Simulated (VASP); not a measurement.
# Ti (P6/mmm) in VASP: single point with LDA

Aim: the single point of Ti with LDA.

Program: VASP 6.6.1. These are calculated values, not measurements. Logs are shortened: lines on timing, memory, paths and dates and some standing lists are left out, and cuts for length are marked.

**1. The cell of the first run**

Symmetry: P6/mmm, No. 191, hexagonal system. Conventional cell: a = 4.567 Å, b = 4.567 Å, c = 2.826 Å, α = 90.00°, β = 90.00°, γ = 120.00°. Ti (site symmetry 6/mmm) has 14 Ti at 2.83 to 2.99 Å within 3.7 Å. Ti (site symmetry -6m2) has 11 Ti at 2.64 to 2.99 Å within 3.5 Å.

This isn't the form of Ti at room conditions, which is hcp.

**2. Single point, LDA**

INCAR reads:

```
SYSTEM = Ti
  ALGO = Normal
  EDIFF = 1E-6
  ENCUT = 500
  GGA_COMPAT = .False.
  ISIF = 2
  ISMEAR = 0
  LASPH = .True.
  LCHARG = .False.
  LREAL = .False.
  LWAVE = .False.
  NBANDS = 25
  NELM = 120
  PREC = Accurate
  SIGMA = 0.1
```

KPOINTS reads:

```
k-points
0
Gamma
  12 12 14
  0 0 0
```

POSCAR reads:

```
Ti
1.0
    4.5673748300      0.0000000000      0.0000000000
   -2.2836874200      3.9554626300      0.0000000000
    0.0000000000      0.0000000000      2.8262442700
Ti
3
Direct
    0.0000000000      0.0000000000      0.0000000000
    0.3333333300      0.6666666700      0.5000000000
    0.6666666700      0.3333333300      0.5000000000
```

Potentials or basis: VASP PAW LDA potentials, release 64 (Ti_sv).

The run is started by

```sh
cat potpaw_LDA.64/Ti_sv/POTCAR > POTCAR
mpirun -np 1 vasp_std > vasp.out
```

OUTCAR:

```text
SYSTEM = Ti
   EDIFF = 1E-6
   ENCUT = 500
   ISIF = 2
   ISMEAR = 0
   LASPH = .True.
   LREAL = .False.
   NELM = 120
   PREC = Accurate

 ion  position               nearest neighbor table
   1  0.000  0.000  0.000-
   2  0.333  0.667  0.500-   3 2.64   3 2.64   3 2.64
   3  0.667  0.333  0.500-   2 2.64   2 2.64   2 2.64

  LATTYP: Found a hexagonal cell.
 ALAT       =     4.5673748300
 C/A-ratio  =     0.6187896495

  Lattice vectors:

 A1 = (   4.5673748300,   0.0000000000,   0.0000000000)
 A2 = (  -2.2836874200,   3.9554626300,   0.0000000000)
 A3 = (   0.0000000000,   0.0000000000,   2.8262442700)

Analysis of symmetry for initial positions (statically):
=====================================================================
 Subroutine PRICEL returns:
 Original cell was already a primitive cell.

 Routine SETGRP: Setting up the symmetry group for a
 hexagonal supercell.

 Subroutine GETGRP returns: Found 24 space group operations
 (whereof 24 operations were pure point group operations)
 out of a pool of 24 trial point group operations.

The static configuration has the point symmetry D_6h.

Analysis of symmetry for dynamics (positions and initial velocities):
=====================================================================
 Subroutine PRICEL returns:
 Original cell was already a primitive cell.

 Routine SETGRP: Setting up the symmetry group for a
 hexagonal supercell.

 Subroutine GETGRP returns: Found 24 space group operations
 (whereof 24 operations were pure point group operations)
 out of a pool of 24 trial point group operations.

The dynamic configuration has the point symmetry D_6h.

 Subroutine INISYM returns: Found 24 space group operations
 (whereof 24 operations are pure point group operations),
 and found     1 'primitive' translations

----------------------------------------------------------------------------------------

                                     Primitive cell

  volume of cell :      51.0592

  direct lattice vectors                    reciprocal lattice vectors
     4.567374830  0.000000000  0.000000000     0.218944150  0.126407464  0.000000000
    -2.283687420  3.955462630  0.000000000     0.000000000  0.252814928  0.000000000
     0.000000000  0.000000000  2.826244270     0.000000000  0.000000000  0.353826458

  length of vectors
     4.567374830  4.567374831  2.826244270     0.252814928  0.252814928  0.353826458

  position of ions in fractional coordinates (direct lattice)
     0.000000000  0.000000000  0.000000000
     0.333333330  0.666666670  0.500000000
     0.666666670  0.333333330  0.500000000

  ion indices of the primitive-cell ions
   primitive index   ion index
                 1           1
                 2           2
                 3           3

----------------------------------------------------------------------------------------

 KPOINTS: k-points

Automatic generation of k-mesh.
 Grid dimensions read from file:
 generate k-points for:   12   12   14

 Generating k-lattice:

  Cartesian coordinates                     Fractional coordinates (reciprocal lattice)
     0.018245346  0.010533955  0.000000000     0.083333333  0.000000000  0.000000000
     0.000000000  0.021067911  0.000000000     0.000000000  0.083333333  0.000000000
     0.000000000  0.000000000  0.025273318     0.000000000  0.000000000  0.071428571

  Length of vectors
     0.021067911  0.021067911  0.025273318

  Shift w.r.t. Gamma in fractional coordinates (k-lattice)
     0.000000000  0.000000000  0.000000000

 Subroutine IBZKPT returns following result:
 ===========================================

 Found    152 irreducible k-points:

 Following reciprocal coordinates:
            Coordinates               Weight
  0.000000  0.000000  0.000000      1.000000
  0.083333  0.000000  0.000000      6.000000
  0.166667  0.000000  0.000000      6.000000
  0.250000  0.000000  0.000000      6.000000
  0.333333  0.000000  0.000000      6.000000
  0.416667  0.000000  0.000000      6.000000
[... 16 lines left out ...]
  0.250000  0.000000  0.071429     12.000000
  0.333333  0.000000  0.071429     12.000000
 [... further k-points ...]
   k-points           NKPTS =    152   k-points in BZ     NKDIM =    152   number of bands    NBANDS=     25
   number of dos      NEDOS =    301   number of ions     NIONS =      3
   total plane-waves  NPLWV =  31104
   dimension x,y,z NGX =    36 NGY =   36 NGZ =   24
   dimension x,y,z NGXF=    72 NGYF=   72 NGZF=   48
   ions per type =               3
   NGX,Y,Z   is equivalent  to a cutoff of  13.10, 13.10, 14.12 a.u.
   NGXF,Y,Z  is equivalent  to a cutoff of  26.21, 26.21, 28.23 a.u.
 SYSTEM =  Ti
   PREC   = accura    normal or accurate (medium, high low for compatibility)
   ISTART =      0    job   : 0-new  1-cont  2-samecut
   ICHARG =      2    charge: 1-file 2-atom 10-const
   ISPIN  =      1    spin polarized calculation?
   LNONCOLLINEAR =      F non collinear calculations
   LSORBIT =      F    spin-orbit coupling
   LASPH  =      T    aspherical Exc in radial PAW
   ENCUT  =  500.0 eV  36.75 Ry    6.06 a.u.   8.33  8.33  5.15*2*pi/ulx,y,z
   NELM   =    120;   NELMIN=  2; NELMDL= -5     # of ELM steps
   EDIFF  = 0.1E-05   stopping-criterion for ELM
   LREAL  =      F    real-space projection
   EDIFFG = 0.1E-04   stopping-criterion for IOM
   NSW    =      0    number of steps for IOM
   IBRION =     -1    ionic relax: 0-MD 1-quasi-New 2-CG
   NFREE  =      0    steps in history (QN), initial steepest desc. (CG)
   ISIF   =      2    stress and relaxation
   ISYM   =      2    0-nonsym 1-usesym 2-fastsym
   POTIM  = 0.5000    time-step for ionic-motion
   TEBEG  =    0.0;   TEEND  =   0.0 temperature during run
   PSTRESS=    0.0 pullay stress
   NELECT =      36.0000    total number of electrons
   NUPDOWN=      -1.0000    fix difference up-down
   EMIN   =  10.00;   EMAX   =-10.00  energy-range for DOS
   EFERMI =   0.00;   METHOD = LEGACY
   ISMEAR =     0;   SIGMA  =   0.10  broadening in eV -4-tet -1-fermi 0-gaus
   EFERMI_NEDOS =   21; number of points for ismear=-14 and -15
   IALGO  =     38    algorithm
   IMIX   =      4    mixing-type and parameters
     AMIX     =   0.40;   BMIX     =  1.00
     AMIX_MAG =   1.60;   BMIX_MAG =  1.00
  volume/ion in A,a.u.               =      17.02       114.85
  Fermi-wavevector in a.u.,A,eV,Ry     =   1.457084  2.753489 28.886426  2.123092
  Thomas-Fermi vector in A             =   2.573926
   LORBIT       =      0    0 simple, 1 ext, 2 COOP (PROOUT), +10 PAW based schemes
   GGA     = CA    functional components
   LHFCALC =     F    Hartree Fock is set to
   AEXX    =    0.0000 exact exchange contribution
   IVDW    =     0    specifies the selected vdW correction
   LEPSILON=     F    determine dielectric tensor
   LRPA    =     F    only Hartree local field effects (RPA)
 non-spin polarized calculation
 Gauss-broadening in eV      SIGMA  =   0.10
  energy-cutoff  :      500.00
  volume of cell :       51.06
 maximum number of plane-waves:      1313
 NGX is ok and might be reduce to    36

 number of electron      35.9999989 magnetization

 Free energy of the ion-electron system (eV)
  ---------------------------------------------------
  ext. energy  EPLUGINS =         0.00000000
  ---------------------------------------------------
  free energy    TOTEN  =       -25.63159142 eV

  energy without entropy =      -25.61702250  energy(sigma->0) =      -25.62430696

 E-fermi :   8.1856     XC(G=0): -11.8814

 val. band max:        8.1634010662   @ k =   0.3333   0.1667   0.0714
 cond. band min:       8.1883178240   @ k =   0.3333   0.0833   0.0000
 fundamental gap:      0.0249167578
 Fermi energy:         8.1855557909

 k-point     1 :       0.0000    0.0000    0.0000
  band No.  band energies     occupation
      1     -47.9882      2.00000
      2     -47.7216      2.00000
      3     -47.5465      2.00000
      4     -24.6942      2.00000
      5     -24.6942      2.00000
      6     -24.5818      2.00000
[... 17 lines left out ...]
     24       9.9906      0.00000
     25      10.0768      0.00000

 k-point     2 :       0.0833    0.0000    0.0000
  band No.  band energies     occupation
      1     -47.9871      2.00000
      2     -47.7198      2.00000
      3     -47.5494      2.00000
      4     -24.7182      2.00000
      5     -24.7132      2.00000
      6     -24.5573      2.00000
[... 17 lines left out ...]
     24       9.8180      0.00000
     25      10.2864      0.00000

 k-point     3 :       0.1667    0.0000    0.0000
  band No.  band energies     occupation
      1     -47.9842      2.00000
      2     -47.7145      2.00000
      3     -47.5579      2.00000
      4     -24.7618      2.00000
      5     -24.7355      2.00000
      6     -24.5126      2.00000
[... 17 lines left out ...]
     24       9.6937      0.00000
     25      10.5384      0.00000

 k-point     4 :       0.2500    0.0000    0.0000
  band No.  band energies     occupation
      1     -47.9803      2.00000
      2     -47.7056      2.00000
      3     -47.5712      2.00000
      4     -24.8034      2.00000
      5     -24.7377      2.00000
      6     -24.4694      2.00000
[... 17 lines left out ...]
     24       9.9465      0.00000
     25      10.7890      0.00000
[... 477 lines left out ...]
 k-point    22 :       0.1667    0.0000    0.0714
  band No.  band energies     occupation
      1     -47.9808      2.00000
      2     -47.7121      2.00000
      3     -47.5552      2.00000
      4     -24.7552      2.00000
      5     -24.7301      2.00000
      6     -24.5116      2.00000
[... 17 lines left out ...]
     24       9.7353      0.00000
     25      10.6332      0.00000

 k-point    23 :       0.2500    0.0000    0.0714
  band No.  band energies     occupation
      1     -47.9771      2.00000
      2     -47.7030      2.00000
      3     -47.5684      2.00000
      4     -24.7960      2.00000
      5     -24.7329      2.00000
      6     -24.4698      2.00000
[... 17 lines left out ...]
     24       9.9294      0.00000
     25      10.8952      0.00000

 k-point    24 :       0.3333    0.0000    0.0714
  band No.  band energies     occupation
      1     -47.9735      2.00000
      2     -47.6909      2.00000
      3     -47.5844      2.00000
      4     -24.8284      2.00000
      5     -24.7139      2.00000
      6     -24.4365      2.00000
[... 17 lines left out ...]
     24      10.2406      0.00000
     25      10.8161      0.00000

 [... further k-points ...]
[... 5 lines left out ...]
  --------------------------------------------------------------------------------------
  -------------------------------------------------------------------------------------
  Total       -2.6458555     -2.6458555     -2.4698828      0.0000000      0.0000000      0.0000000
  in kB      -83.0238882    -83.0238882    -77.5020674      0.0000001      0.0000000      0.0000000
  external PRESSURE =     -81.1832813 kB  Pullay stress =       0.0000000 kB

 VOLUME and BASIS-vectors are now :
 -----------------------------------------------------------------------------
  energy-cutoff  :      500.00
  volume of cell :       51.06
      direct lattice vectors                 reciprocal lattice vectors
     4.567374830  0.000000000  0.000000000     0.218944150  0.126407464  0.000000000
    -2.283687420  3.955462630  0.000000000     0.000000000  0.252814928  0.000000000
     0.000000000  0.000000000  2.826244270     0.000000000  0.000000000  0.353826458

 POSITION                                       TOTAL-FORCE (eV/Angst)
 -----------------------------------------------------------------------------------
      0.00000      0.00000      0.00000         0.000000      0.000000      0.000000
     -0.00000      2.63698      1.41312        -0.000000      0.000000      0.000000
      2.28369      1.31849      1.41312         0.000000     -0.000000      0.000000
 -----------------------------------------------------------------------------------
    total drift:                               -0.000000      0.000000      0.000000

  FREE ENERGIE OF THE ION-ELECTRON SYSTEM (eV)
  ---------------------------------------------------
  free  energy   TOTEN  =       -25.6315914202 eV

  energy  without entropy=      -25.6170225008  energy(sigma->0) =      -25.62430696
```

Run time: 2.3 min. Hardware: 1 thread of Intel Xeon (Emerald Rapids), shared host; peak memory 0.25 GiB.

Results:

* Free energy: -25.6316 eV
* Pressure: -8.1 GPa
* Band gap on the k mesh: zero (bands 18 and 19 overlap by 0.30 eV)

Stress tensor (GPa, compression positive):
```
-8.30  0.00  0.00
 0.00 -8.30  0.00
 0.00  0.00 -7.75
```

Caveat: the cell stands under tension.

The gap in the log of VASP goes by the Fermi energy; the results here count the filled bands.